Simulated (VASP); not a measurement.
# AlRu (Pm-3m) in VASP: single point with PBE

Aim: the single point of AlRu with PBE.

Program: VASP 6.6.1. These are calculated values, not measurements. Logs are shortened: lines on timing, memory, paths and dates and some standing lists are left out, and cuts for length are marked.

## (1) The cell of the first run

It takes space group Pm-3m (No. 221, cubic). Conventional cell: a = 3.003 Å, b = 3.003 Å, c = 3.003 Å, α = 90.00°, β = 90.00°, γ = 90.00°. Within 3.4 Å of Al (site symmetry m-3m) lie 8 Ru at 2.60 Å and 6 Al at 3.00 Å. Within 3.4 Å of Ru (site symmetry m-3m) lie 8 Al at 2.60 Å and 6 Ru at 3.00 Å.

## (2) Single point, PBE

Contents of INCAR:

```
PREC = Accurate ; ENCUT = 520
EDIFF = 1E-6 ; ISMEAR = 1
SIGMA = 0.1 ; LREAL = Auto
LASPH = T ; NELM = 100
ALGO = Normal ; ISIF = 2
LWAVE = F ; LCHARG = F
GGA = PE ; NBANDS = 158
LUSENCCL = F
```

Contents of KPOINTS:

```
Automatic mesh
0
Gamma
  4 4 4
```

Contents of POSCAR:

```
AlRu
1.0
    0.0000000000      6.0068828234      6.0068828234
    6.0068828234      0.0000000000      6.0068828234
    6.0068828234      6.0068828234      0.0000000000
Al Ru
16 16
Direct
    0.0000000000      0.0000000000      0.0000000000
    0.2500000000      0.2500000000      0.2500000000
    0.0000000000      0.0000000000      0.5000000000
    0.2500000000      0.2500000000      0.7500000000
    0.0000000000      0.5000000000      0.0000000000
    0.2500000000      0.7500000000      0.2500000000
    0.0000000000      0.5000000000      0.5000000000
    0.2500000000      0.7500000000      0.7500000000
    0.5000000000      0.0000000000      0.0000000000
    0.7500000000      0.2500000000      0.2500000000
    0.5000000000      0.0000000000      0.5000000000
    0.7500000000      0.2500000000      0.7500000000
    0.5000000000      0.5000000000      0.0000000000
    0.7500000000      0.7500000000      0.2500000000
    0.5000000000      0.5000000000      0.5000000000
    0.7500000000      0.7500000000      0.7500000000
    0.1250000000      0.1250000000      0.1250000000
    0.3750000000      0.3750000000      0.3750000000
    0.1250000000      0.1250000000      0.6250000000
    0.3750000000      0.3750000000      0.8750000000
    0.1250000000      0.6250000000      0.1250000000
    0.3750000000      0.8750000000      0.3750000000
    0.1250000000      0.6250000000      0.6250000000
    0.3750000000      0.8750000000      0.8750000000
    0.6250000000      0.1250000000      0.1250000000
    0.8750000000      0.3750000000      0.3750000000
    0.6250000000      0.1250000000      0.6250000000
    0.8750000000      0.3750000000      0.8750000000
    0.6250000000      0.6250000000      0.1250000000
    0.8750000000      0.8750000000      0.3750000000
    0.6250000000      0.6250000000      0.6250000000
    0.8750000000      0.8750000000      0.8750000000
```

Potentials or basis: VASP PAW PBE potentials, release 64 (Al, Ru_pv).

On the command line:

```sh
$ cat potpaw_PBE.64/Al/POTCAR potpaw_PBE.64/Ru_pv/POTCAR > POTCAR
$ mpirun -np 1 vasp_std > vasp.out
```

OUTCAR:

```text
PREC = Accurate
   ENCUT = 520
   EDIFF = 1E-6
   ISMEAR = 1
   LREAL = Auto
   LASPH = T
   NELM = 100
   ISIF = 2
   GGA = PE

 ion  position               nearest neighbor table
   1  0.000  0.000  0.000-  17 2.60  32 2.60  21 2.60  24 2.60  25 2.60  28 2.60  30 2.60  19 2.60
                             8 3.00  10 3.00  12 3.00  14 3.00   4 3.00   6 3.00
   2  0.250  0.250  0.250-  17 2.60  18 2.60  19 2.60  20 2.60  21 2.60  22 2.60  25 2.60  26 2.60
                             7 3.00   9 3.00  11 3.00  13 3.00   3 3.00   5 3.00
   3  0.000  0.000  0.500-  19 2.60  30 2.60  22 2.60  23 2.60  26 2.60  27 2.60  17 2.60  32 2.60
                             8 3.00  10 3.00  12 3.00  16 3.00   2 3.00   6 3.00
   4  0.250  0.250  0.750-  19 2.60  20 2.60  17 2.60  18 2.60  23 2.60  24 2.60  27 2.60  28 2.60
                             7 3.00   9 3.00  11 3.00  15 3.00   1 3.00   5 3.00
   5  0.000  0.500  0.000-  21 2.60  28 2.60  17 2.60  23 2.60  26 2.60  20 2.60  29 2.60  32 2.60
                             8 3.00  10 3.00  14 3.00  16 3.00   2 3.00   4 3.00
   6  0.250  0.750  0.250-  21 2.60  22 2.60  17 2.60  18 2.60  23 2.60  24 2.60  29 2.60  30 2.60
                             7 3.00   9 3.00  13 3.00  15 3.00   1 3.00   3 3.00
   7  0.000  0.500  0.500-  23 2.60  26 2.60  21 2.60  18 2.60  19 2.60  28 2.60  30 2.60  31 2.60
                             6 3.00  12 3.00  14 3.00  16 3.00   2 3.00   4 3.00
   8  0.250  0.750  0.750-  23 2.60  24 2.60  21 2.60  22 2.60  19 2.60  20 2.60  31 2.60  32 2.60
                             5 3.00  11 3.00  13 3.00  15 3.00   1 3.00   3 3.00
   9  0.500  0.000  0.000-  24 2.60  25 2.60  22 2.60  17 2.60  20 2.60  27 2.60  29 2.60  32 2.60
[... 33 lines left out ...]
  26  0.875  0.375  0.375-   7 2.60  10 2.60   5 2.60   2 2.60   3 2.60  12 2.60  14 2.60  15 2.60
                            17 3.00  19 3.00  21 3.00  27 3.00  29 3.00  31 3.00
  27  0.625  0.125  0.625-  11 2.60  12 2.60   9 2.60  10 2.60   3 2.60   4 2.60  15 2.60  16 2.60
                            18 3.00  20 3.00  24 3.00  26 3.00  30 3.00  32 3.00
  28  0.875  0.375  0.875-   5 2.60  12 2.60   1 2.60   7 2.60  10 2.60   4 2.60  13 2.60  16 2.60
                            17 3.00  19 3.00  23 3.00  25 3.00  29 3.00  31 3.00
  29  0.625  0.625  0.125-  13 2.60  14 2.60   9 2.60  10 2.60   5 2.60   6 2.60  15 2.60  16 2.60
                            18 3.00  22 3.00  24 3.00  26 3.00  28 3.00  32 3.00
  30  0.875  0.875  0.375-   3 2.60  14 2.60   6 2.60   7 2.60  10 2.60  11 2.60   1 2.60  16 2.60
                            17 3.00  21 3.00  23 3.00  25 3.00  27 3.00  31 3.00
  31  0.625  0.625  0.625-  15 2.60  16 2.60  11 2.60  12 2.60  13 2.60  14 2.60   7 2.60   8 2.60
                            20 3.00  22 3.00  24 3.00  26 3.00  28 3.00  30 3.00
  32  0.875  0.875  0.875-   1 2.60  16 2.60   5 2.60   8 2.60   9 2.60  12 2.60  14 2.60   3 2.60
                            19 3.00  21 3.00  23 3.00  25 3.00  27 3.00  29 3.00

  LATTYP: Found a face centered cubic cell.
 ALAT       =    12.0137656468

  Lattice vectors:

 A1 = (   0.0000000000,   6.0068828234,   6.0068828234)
 A2 = (   6.0068828234,   0.0000000000,   6.0068828234)
 A3 = (   6.0068828234,   6.0068828234,   0.0000000000)

Analysis of symmetry for initial positions (statically):
=====================================================================
 Subroutine PRICEL returns following result:

  LATTYP: Found a simple cubic cell.
 ALAT       =     3.0034414117

  Lattice vectors:

 A1 = (  -3.0034414117,   0.0000000000,   0.0000000000)
 A2 = (   0.0000000000,   0.0000000000,   3.0034414117)
 A3 = (   0.0000000000,   3.0034414117,   0.0000000000)

  16 primitive cells build up your supercell.

 Routine SETGRP: Setting up the symmetry group for a
 face centered cubic supercell.

 Subroutine GETGRP returns: Found 48 space group operations
 (whereof 48 operations were pure point group operations)
 out of a pool of 48 trial point group operations.

The static configuration has the point symmetry O_h .

Analysis of symmetry for dynamics (positions and initial velocities):
=====================================================================
 Subroutine PRICEL returns following result:

  LATTYP: Found a simple cubic cell.
 ALAT       =     3.0034414117

  Lattice vectors:

 A1 = (  -3.0034414117,   0.0000000000,   0.0000000000)
 A2 = (   0.0000000000,   0.0000000000,   3.0034414117)
 A3 = (   0.0000000000,   3.0034414117,   0.0000000000)

  16 primitive cells build up your supercell.

 Routine SETGRP: Setting up the symmetry group for a
 face centered cubic supercell.

 Subroutine GETGRP returns: Found 48 space group operations
 (whereof 48 operations were pure point group operations)
 out of a pool of 48 trial point group operations.

[... 40 lines left out ...]
    -0.020809462  0.020809462  0.020809462     0.250000000  0.000000000  0.000000000
     0.020809462 -0.020809462  0.020809462     0.000000000  0.250000000  0.000000000
     0.020809462  0.020809462 -0.020809462     0.000000000  0.000000000  0.250000000

  Length of vectors
     0.036043046  0.036043046  0.036043046

  Shift w.r.t. Gamma in fractional coordinates (k-lattice)
     0.000000000  0.000000000  0.000000000

 Subroutine IBZKPT returns following result:
 ===========================================

 Found      8 irreducible k-points:

 Following reciprocal coordinates:
            Coordinates               Weight
  0.000000  0.000000  0.000000      1.000000
  0.250000  0.000000  0.000000      8.000000
  0.500000  0.000000  0.000000      4.000000
  0.250000  0.250000  0.000000      6.000000
  0.500000  0.250000  0.000000     24.000000
 -0.250000  0.250000  0.000000     12.000000
  0.500000  0.500000  0.000000      3.000000
 -0.250000  0.500000  0.250000      6.000000
   k-points           NKPTS =      8   k-points in BZ     NKDIM =      8   number of bands    NBANDS=    158
   number of dos      NEDOS =    301   number of ions     NIONS =     32
   total plane-waves  NPLWV = 262144
   dimension x,y,z NGX =    64 NGY =   64 NGZ =   64
   dimension x,y,z NGXF=   128 NGYF=  128 NGZF=  128
   ions per type =              16  16
   NGX,Y,Z   is equivalent  to a cutoff of  12.52, 12.52, 12.52 a.u.
   NGXF,Y,Z  is equivalent  to a cutoff of  25.05, 25.05, 25.05 a.u.
 SYSTEM =  unknown system
   PREC   = accura    normal or accurate (medium, high low for compatibility)
   ISTART =      0    job   : 0-new  1-cont  2-samecut
   ICHARG =      2    charge: 1-file 2-atom 10-const
   ISPIN  =      1    spin polarized calculation?
   LNONCOLLINEAR =      F non collinear calculations
   LSORBIT =      F    spin-orbit coupling
   LASPH  =      T    aspherical Exc in radial PAW
   ENCUT  =  520.0 eV  38.22 Ry    6.18 a.u.  15.80 15.80 15.80*2*pi/ulx,y,z
   NELM   =    100;   NELMIN=  2; NELMDL= -5     # of ELM steps
   EDIFF  = 0.1E-05   stopping-criterion for ELM
   LREAL  =      T    real-space projection
   EDIFFG = 0.1E-04   stopping-criterion for IOM
   NSW    =      0    number of steps for IOM
   IBRION =     -1    ionic relax: 0-MD 1-quasi-New 2-CG
   NFREE  =      0    steps in history (QN), initial steepest desc. (CG)
   ISIF   =      2    stress and relaxation
   ISYM   =      2    0-nonsym 1-usesym 2-fastsym
   POTIM  = 0.5000    time-step for ionic-motion
   TEBEG  =    0.0;   TEEND  =   0.0 temperature during run
   PSTRESS=    0.0 pullay stress
   NELECT =     272.0000    total number of electrons
   NUPDOWN=      -1.0000    fix difference up-down
   EMIN   =  10.00;   EMAX   =-10.00  energy-range for DOS
   EFERMI =   0.00;   METHOD = LEGACY
   ISMEAR =     1;   SIGMA  =   0.10  broadening in eV -4-tet -1-fermi 0-gaus
   EFERMI_NEDOS =   21; number of points for ismear=-14 and -15
   IALGO  =     38    algorithm
   IMIX   =      4    mixing-type and parameters
     AMIX     =   0.40;   BMIX     =  1.00
     AMIX_MAG =   1.60;   BMIX_MAG =  1.00
  volume/ion in A,a.u.               =      13.55        91.42
  Fermi-wavevector in a.u.,A,eV,Ry     =   1.401539  2.648525 26.726096  1.964313
  Thomas-Fermi vector in A             =   2.524391
   LORBIT       =      0    0 simple, 1 ext, 2 COOP (PROOUT), +10 PAW based schemes
   GGA     = PE    functional components
   LHFCALC =     F    Hartree Fock is set to
   AEXX    =    0.0000 exact exchange contribution
   IVDW    =     0    specifies the selected vdW correction
   LEPSILON=     F    determine dielectric tensor
   LRPA    =     F    only Hartree local field effects (RPA)
 non-spin polarized calculation
 Methfessel and Paxton  Order N= 1 SIGMA  =   0.10
  energy-cutoff  :      520.00
  volume of cell :      433.49
 maximum number of plane-waves:     11708
   NGX = 31   NGY = 31   NGZ = 31

 number of electron     272.0000096 magnetization

 Free energy of the ion-electron system (eV)
  ---------------------------------------------------
  ext. energy  EPLUGINS =         0.00000000
  ---------------------------------------------------
  free energy    TOTEN  =      -228.17397313 eV

  energy without entropy =     -228.15567942  energy(sigma->0) =     -228.16787523

 E-fermi :  10.6324     XC(G=0): -12.5036

 val. band max:       10.5911303331   @ k =   0.2500   0.0000   0.0000
 cond. band min:      10.6497505890   @ k =   0.5000   0.2500   0.0000
 fundamental gap:      0.0586202558
 Fermi energy:        10.6324352520

 k-point     1 :       0.0000    0.0000    0.0000
  band No.  band energies     occupation
      1     -31.3871      2.00000
      2     -31.3871      2.00000
      3     -31.3871      2.00000
      4     -31.3619      2.00000
      5     -31.3619      2.00000
      6     -31.3619      2.00000
[... 1197 lines left out ...]
    147      12.7796      0.00000
    148      12.7796      0.00000
 [bands above 148 left out]

------------------------ aborting loop because EDIFF is reached ----------------------------------------

  FORCE on cell =-STRESS in cart. coord.  units (eV):
  Direction    XX          YY          ZZ          XY          YZ          ZX
  --------------------------------------------------------------------------------------
  -------------------------------------------------------------------------------------
  Total        0.0204917      0.0204917      0.0204917     -0.0000000     -0.0000000      0.0000000
  in kB        0.0757376      0.0757376      0.0757376     -0.0000000     -0.0000000      0.0000000
  external PRESSURE =       0.0757376 kB  Pullay stress =       0.0000000 kB

 VOLUME and BASIS-vectors are now :
 -----------------------------------------------------------------------------
  energy-cutoff  :      520.00
  volume of cell :      433.49
      direct lattice vectors                 reciprocal lattice vectors
     0.000000000  6.006882823  6.006882823    -0.083237848  0.083237848  0.083237848
     6.006882823  0.000000000  6.006882823     0.083237848 -0.083237848  0.083237848
     6.006882823  6.006882823  0.000000000     0.083237848  0.083237848 -0.083237848

 POSITION                                       TOTAL-FORCE (eV/Angst)
 -----------------------------------------------------------------------------------
      0.00000      0.00000      0.00000         0.000000      0.000000     -0.000000
      3.00344      3.00344      3.00344        -0.000000     -0.000000      0.000000
      3.00344      3.00344      0.00000        -0.000000     -0.000000     -0.000000
      6.00688      6.00688      3.00344         0.000000      0.000000      0.000000
      3.00344      0.00000      3.00344         0.000000     -0.000000      0.000000
      6.00688      3.00344      6.00688        -0.000000      0.000000     -0.000000
[... 24 lines left out ...]
      7.50860      7.50860      7.50860        -0.000000      0.000000      0.000000
     10.51204     10.51204     10.51204         0.000000      0.000000      0.000000
 -----------------------------------------------------------------------------------
    total drift:                                0.000000      0.000000      0.000000

  FREE ENERGIE OF THE ION-ELECTRON SYSTEM (eV)
  ---------------------------------------------------
  free  energy   TOTEN  =      -228.1739731294 eV

  energy  without entropy=     -228.1556794202  energy(sigma->0) =     -228.16787523
```

Run time: 3.6 min. Hardware: 1 × NVIDIA H100 80GB with 1 thread of AMD EPYC 7R13 (Zen 3), shared host; peak memory 1.7 GiB.

What came out:

* Free energy: -228.1740 eV
* Pressure: 0.0 GPa
* Band gap on the k mesh: zero (bands 136 and 137 overlap by 0.52 eV)

The gap in the log of VASP goes by the Fermi energy; the results here count the filled bands.